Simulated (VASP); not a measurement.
# Cu (I4/mmm) in VASP: a series of runs

The runs below take Cu through single point, with r2SCAN.

Everything below comes from runs of VASP 6.6.1. Logs are shortened: lines on timing, memory, paths and dates and some standing lists are left out, and cuts for length are marked.

## (1) The cell of the first run

It takes space group I4/mmm (No. 139, tetragonal). Conventional cell: a = 2.958 Å, b = 2.958 Å, c = 2.615 Å, α = 90.00°, β = 90.00°, γ = 90.00°. Cu (site symmetry 4/mmm) has 14 Cu at 2.47 to 2.96 Å within 3.3 Å.

## (2) Single point, r2SCAN (strain +0.025 along x and y, -0.050 along z)

File POSCAR:

```
Cu
1.0
   -1.4788631530      1.4788631530      1.3072773775
    1.4788631530     -1.4788631530      1.3072773775
    1.4788631530      1.4788631530     -1.3072773775
Cu
1
Direct
    0.0000000000      0.0000000000      0.0000000000
```

File INCAR.step1:

```
SYSTEM = Cu
ALGO = Normal
EDIFF = 1E-4
ENCUT = 520
GGA = PE
ISMEAR = 0
LASPH = .TRUE.
LCHARG = .FALSE.
LREAL = .FALSE.
LWAVE = .TRUE.
NBANDS = 12
NELM = 80
PREC = Accurate
SIGMA = 0.15
```

File INCAR.step2:

```
SYSTEM = Cu
ALGO = Normal
EDIFF = 1E-6
ENCUT = 520
ISIF = 2
ISMEAR = 0
ISTART = 1
LASPH = .TRUE.
LCHARG = .FALSE.
LMIXTAU = .TRUE.
LREAL = .FALSE.
LWAVE = .FALSE.
METAGGA = R2SCAN
NBANDS = 12
NELM = 80
PREC = Accurate
SIGMA = 0.15
```

File KPOINTS:

```
k-points
0
G
  24 24 24
  0 0 0
```

Potentials or basis: VASP PAW PBE potentials, release 64 (Cu).

Command:

```bash
$ cat potpaw_PBE.64/Cu/POTCAR > POTCAR
$ cp INCAR.step1 INCAR
$ mpirun -np 1 vasp_std > vasp.out
$ cp INCAR.step2 INCAR
$ mpirun -np 1 vasp_std > vasp.out
```

OUTCAR:

```text
SYSTEM = Cu
   EDIFF = 1E-6
   ENCUT = 520
   ISIF = 2
   ISMEAR = 0
   ISTART = 1
   LASPH = .TRUE.
   LREAL = .FALSE.
   METAGGA = R2SCAN
   NELM = 80
   PREC = Accurate

 ion  position               nearest neighbor table
   1  0.000  0.000  0.000-

  LATTYP: Found a body centered tetragonal cell.
 ALAT       =     2.9577263060
 C/A-ratio  =     0.8839745414

  Lattice vectors:

 A1 = (  -1.4788631530,   1.4788631530,   1.3072773775)
 A2 = (   1.4788631530,  -1.4788631530,   1.3072773775)
 A3 = (   1.4788631530,   1.4788631530,  -1.3072773775)

Analysis of symmetry for initial positions (statically):
=====================================================================
 Subroutine PRICEL returns:
 Original cell was already a primitive cell.

 Routine SETGRP: Setting up the symmetry group for a
 body centered tetragonal supercell.

 Subroutine GETGRP returns: Found 16 space group operations
 (whereof 16 operations were pure point group operations)
 out of a pool of 16 trial point group operations.

The static configuration has the point symmetry D_4h.

Analysis of symmetry for dynamics (positions and initial velocities):
=====================================================================
 Subroutine PRICEL returns:
 Original cell was already a primitive cell.

 Routine SETGRP: Setting up the symmetry group for a
 body centered tetragonal supercell.

 Subroutine GETGRP returns: Found 16 space group operations
 (whereof 16 operations were pure point group operations)
 out of a pool of 16 trial point group operations.

The dynamic configuration has the point symmetry D_4h.

 Subroutine INISYM returns: Found 16 space group operations
 (whereof 16 operations are pure point group operations),
 and found     1 'primitive' translations

----------------------------------------------------------------------------------------

                                     Primitive cell

  volume of cell :      11.4363

  direct lattice vectors                    reciprocal lattice vectors
    -1.478863153  1.478863153  1.307277377     0.000000000  0.338097544  0.382474300
     1.478863153 -1.478863153  1.307277377     0.338097544  0.000000000  0.382474300
     1.478863153  1.478863153 -1.307277377     0.338097544  0.338097544  0.000000000

  length of vectors
     2.466383302  2.466383302  2.466383302     0.510486571  0.510486571  0.478142132

  position of ions in fractional coordinates (direct lattice)
     0.000000000  0.000000000  0.000000000

  ion indices of the primitive-cell ions
   primitive index   ion index
                 1           1

----------------------------------------------------------------------------------------

 KPOINTS: k-points

Automatic generation of k-mesh.
 Grid dimensions read from file:
 generate k-points for:   24   24   24

 Generating k-lattice:

  Cartesian coordinates                     Fractional coordinates (reciprocal lattice)
     0.000000000  0.014087398  0.015936429     0.041666667  0.000000000 -0.000000000
     0.014087398  0.000000000  0.015936429     0.000000000  0.041666667 -0.000000000
     0.014087398  0.014087398  0.000000000     0.000000000  0.000000000  0.041666667

  Length of vectors
     0.021270274  0.021270274  0.019922589

  Shift w.r.t. Gamma in fractional coordinates (k-lattice)
     0.000000000  0.000000000  0.000000000

 Subroutine IBZKPT returns following result:
 ===========================================

 Found   1063 irreducible k-points:

 Following reciprocal coordinates:
            Coordinates               Weight
  0.000000  0.000000  0.000000      1.000000
  0.041667  0.000000 -0.000000      8.000000
  0.083333  0.000000 -0.000000      8.000000
  0.125000  0.000000 -0.000000      8.000000
  0.166667  0.000000 -0.000000      8.000000
  0.208333  0.000000 -0.000000      8.000000
[... 16 lines left out ...]
  0.416667  0.041667 -0.000000     16.000000
  0.458333  0.041667 -0.000000     16.000000
 [... further k-points ...]
   k-points           NKPTS =   1063   k-points in BZ     NKDIM =   1063   number of bands    NBANDS=     12
   number of dos      NEDOS =    301   number of ions     NIONS =      1
   total plane-waves  NPLWV =   5832
   dimension x,y,z NGX =    18 NGY =   18 NGZ =   18
   dimension x,y,z NGXF=    36 NGYF=   36 NGZF=   36
   ions per type =               1
   NGX,Y,Z   is equivalent  to a cutoff of  12.13, 12.13, 12.13 a.u.
   NGXF,Y,Z  is equivalent  to a cutoff of  24.27, 24.27, 24.27 a.u.
 SYSTEM =  Cu
   PREC   = accura    normal or accurate (medium, high low for compatibility)
   ISTART =      1    job   : 0-new  1-cont  2-samecut
   ICHARG =      0    charge: 1-file 2-atom 10-const
   ISPIN  =      1    spin polarized calculation?
   LNONCOLLINEAR =      F non collinear calculations
   LSORBIT =      F    spin-orbit coupling
   LASPH  =      T    aspherical Exc in radial PAW
   ENCUT  =  520.0 eV  38.22 Ry    6.18 a.u.   4.59  4.59  4.59*2*pi/ulx,y,z
   NELM   =     80;   NELMIN=  2; NELMDL=  0     # of ELM steps
   EDIFF  = 0.1E-05   stopping-criterion for ELM
   LREAL  =      F    real-space projection
   EDIFFG = 0.1E-04   stopping-criterion for IOM
   NSW    =      0    number of steps for IOM
   IBRION =     -1    ionic relax: 0-MD 1-quasi-New 2-CG
   NFREE  =      0    steps in history (QN), initial steepest desc. (CG)
   ISIF   =      2    stress and relaxation
   ISYM   =      2    0-nonsym 1-usesym 2-fastsym
   POTIM  = 0.5000    time-step for ionic-motion
   TEBEG  =    0.0;   TEEND  =   0.0 temperature during run
   PSTRESS=    0.0 pullay stress
   NELECT =      11.0000    total number of electrons
   NUPDOWN=      -1.0000    fix difference up-down
   EMIN   =  10.00;   EMAX   =-10.00  energy-range for DOS
   EFERMI =   0.00;   METHOD = LEGACY
   ISMEAR =     0;   SIGMA  =   0.15  broadening in eV -4-tet -1-fermi 0-gaus
   EFERMI_NEDOS =   21; number of points for ismear=-14 and -15
   IALGO  =     38    algorithm
   IMIX   =      4    mixing-type and parameters
     AMIX     =   0.40;   BMIX     =  1.00
     AMIX_MAG =   1.60;   BMIX_MAG =  1.00
  volume/ion in A,a.u.               =      11.44        77.18
  Fermi-wavevector in a.u.,A,eV,Ry     =   1.616012  3.053819 35.531528  2.611494
  Thomas-Fermi vector in A             =   2.710667
   LORBIT       =      0    0 simple, 1 ext, 2 COOP (PROOUT), +10 PAW based schemes
   METAGGA = R2SCAN    functional components
   LHFCALC =     F    Hartree Fock is set to
   AEXX    =    0.0000 exact exchange contribution
   IVDW    =     0    specifies the selected vdW correction
   LEPSILON=     F    determine dielectric tensor
   LRPA    =     F    only Hartree local field effects (RPA)
 non-spin polarized calculation
 Gauss-broadening in eV      SIGMA  =   0.15
  energy-cutoff  :      520.00
  volume of cell :       11.44
 maximum number of plane-waves:       322
   NGX =  9   NGY =  9   NGZ =  9

 number of electron      11.0000019 magnetization

 Free energy of the ion-electron system (eV)
  ---------------------------------------------------
  ext. energy  EPLUGINS =         0.00000000
  ---------------------------------------------------
  free energy    TOTEN  =       -10.78813428 eV

  energy without entropy =      -10.78392271  energy(sigma->0) =      -10.78602850

 E-fermi :   7.8157     XC(G=0): -13.9619

 val. band max:        7.8131114678   @ k =   0.3333   0.0833   0.0833
 cond. band min:       7.8165803087   @ k =   0.5000   0.1250   0.0833
 fundamental gap:      0.0034688410
 Fermi energy:         7.8156600900

 k-point     1 :       0.0000    0.0000    0.0000
  band No.  band energies     occupation
      1      -2.1199      2.00000
      2       4.1671      2.00000
      3       4.7007      2.00000
      4       4.7009      2.00000
      5       5.1768      2.00000
      6       5.7458      2.00000
      7      32.4652      0.00000
      8      32.4652      0.00000
      9      36.5375      0.00000
     10      36.5392      0.00000
     11      37.1099      0.00000
     12      38.4008      0.00000

 k-point     2 :       0.0417    0.0000   -0.0000
  band No.  band energies     occupation
      1      -2.0450      2.00000
      2       4.1774      2.00000
      3       4.6958      2.00000
      4       4.7016      2.00000
      5       5.1829      2.00000
      6       5.7336      2.00000
      7      32.1869      0.00000
      8      32.2232      0.00000
      9      35.6378      0.00000
     10      36.5096      0.00000
     11      37.1605      0.00000
     12      37.6464      0.00000

 k-point     3 :       0.0833    0.0000   -0.0000
  band No.  band energies     occupation
      1      -1.8215      2.00000
      2       4.1970      2.00000
      3       4.6775      2.00000
      4       4.7155      2.00000
      5       5.2039      2.00000
      6       5.7004      2.00000
      7      31.4169      0.00000
      8      31.6496      0.00000
      9      33.5803      0.00000
     10      35.6811      0.00000
     11      36.7653      0.00000
     12      37.3687      0.00000

 k-point     4 :       0.1250    0.0000   -0.0000
  band No.  band energies     occupation
      1      -1.4543      2.00000
      2       4.1958      2.00000
      3       4.6395      2.00000
      4       4.7730      2.00000
      5       5.2458      2.00000
      6       5.6544      2.00000
      7      30.0684      0.00000
      8      30.9478      0.00000
      9      31.6032      0.00000
     10      34.4389      0.00000
     11      35.8709      0.00000
     12      37.7175      0.00000

 k-point     5 :       0.1667    0.0000   -0.0000
  band No.  band energies     occupation
      1      -0.9528      2.00000
      2       4.1505      2.00000
      3       4.5816      2.00000
      4       4.8969      2.00000
      5       5.3116      2.00000
      6       5.6059      2.00000
      7      27.9677      0.00000
      8      30.2050      0.00000
      9      30.2663      0.00000
     10      33.2284      0.00000
     11      35.0493      0.00000
     12      38.2110      0.00000
[... 228 lines left out ...]
      1       2.0261      2.00000
      2       3.6996      2.00000
      3       4.9902      2.00000
      4       5.4845      2.00000
      5       5.8316      2.00000
      6       5.9892      2.00000
      7      17.7125      0.00000
      8      26.0497      0.00000
      9      26.6140      0.00000
     10      30.2843      0.00000
     11      33.2383      0.00000
     12      39.9764      0.00000

 k-point    22 :       0.3750    0.0417    0.0000
  band No.  band energies     occupation
      1       2.3146      2.00000
      2       3.6196      2.00000
      3       5.3453      2.00000
      4       5.6662      2.00000
      5       5.9379      2.00000
      6       6.3730      2.00000
      7      15.8232      0.00000
      8      25.5019      0.00000
      9      26.0173      0.00000
     10      30.0691      0.00000
     11      33.1345      0.00000
     12      40.6250      0.00000

 k-point    23 :       0.4167    0.0417   -0.0000
  band No.  band energies     occupation
      1       2.4360      2.00000
      2       3.5640      2.00000
      3       5.4111      2.00000
      4       5.8585      2.00000
      5       6.0955      2.00000
      6       7.0473      2.00000
      7      14.2440      0.00000
      8      25.0684      0.00000
      9      25.6451      0.00000
     10      29.9419      0.00000
     11      33.0986      0.00000
     12      41.2599      0.00000

 k-point    24 :       0.4583    0.0417   -0.0000
  band No.  band energies     occupation
      1       2.4748      2.00000
      2       3.5364      2.00000
      3       5.4342      2.00000
      4       5.8930      2.00000
      5       6.1956      2.00000
      6       7.6548      1.87060
      7      13.2655      0.00000
      8      24.7822      0.00000
      9      25.4895      0.00000
     10      29.8993      0.00000
     11      33.1180      0.00000
     12      41.8608      0.00000

 [... further k-points ...]
[... 5 lines left out ...]
  --------------------------------------------------------------------------------------
  -------------------------------------------------------------------------------------
  Total        0.0570650      0.0570650      0.2261529      0.0000000      0.0000000      0.0000000
  in kB        7.9946021      7.9946021     31.6832016      0.0000000      0.0000000      0.0000000
  external PRESSURE =      15.8908020 kB  Pullay stress =       0.0000000 kB

 VOLUME and BASIS-vectors are now :
 -----------------------------------------------------------------------------
  energy-cutoff  :      520.00
  volume of cell :       11.44
      direct lattice vectors                 reciprocal lattice vectors
    -1.478863153  1.478863153  1.307277377     0.000000000  0.338097544  0.382474300
     1.478863153 -1.478863153  1.307277377     0.338097544  0.000000000  0.382474300
     1.478863153  1.478863153 -1.307277377     0.338097544  0.338097544  0.000000000

 POSITION                                       TOTAL-FORCE (eV/Angst)
 -----------------------------------------------------------------------------------
      0.00000      0.00000      0.00000        -0.000000      0.000000     -0.000000
 -----------------------------------------------------------------------------------
    total drift:                                0.000000     -0.000000      0.000000

  FREE ENERGIE OF THE ION-ELECTRON SYSTEM (eV)
  ---------------------------------------------------
  free  energy   TOTEN  =       -10.7881342828 eV

  energy  without entropy=      -10.7839227109  energy(sigma->0) =      -10.78602850
```

Run time: 9.1 min. Hardware: 1 thread of Intel Xeon 8259CL, shared host; peak memory 0.21 GiB.

What came out:

- Free energy: -10.7881 eV
- Pressure: 1.6 GPa
- Band gap on the k mesh: zero (an odd number of electrons rules out a gap without spin polarisation)

Stress tensor (GPa, compression positive):
```
0.80 0.00 0.00
0.00 0.80 0.00
0.00 0.00 3.17
```

Levels at points of the mesh, in eV from the Fermi level:
| k point | band 4 | band 5 | band 6 | band 7 | band 8 | band 9 |
| --- | --- | --- | --- | --- | --- | --- |
| (0.00, 0.00, 0.00) | -3.11 | -2.64 | -2.07 | 24.65 | 24.65 | 28.72 |
| (0.50, 0.00, 0.00) | -1.87 | -1.50 | -0.30 | 5.32 | 17.56 | 17.76 |
| (0.50, 0.50, 0.00) | -2.31 | -1.55 | -1.33 | 3.86 | 20.95 | 21.73 |
| (0.50, 0.50, 0.50) | -1.71 | -1.57 | 7.21 | 7.21 | 12.40 | 12.97 |

Caveat: the cell differs from its parent crystal (strain +0.025 along x and y, -0.050 along z); the PAW data sets were made with another functional, which shifts forces and pressure a little.

(Continued in part 2 of 2.)
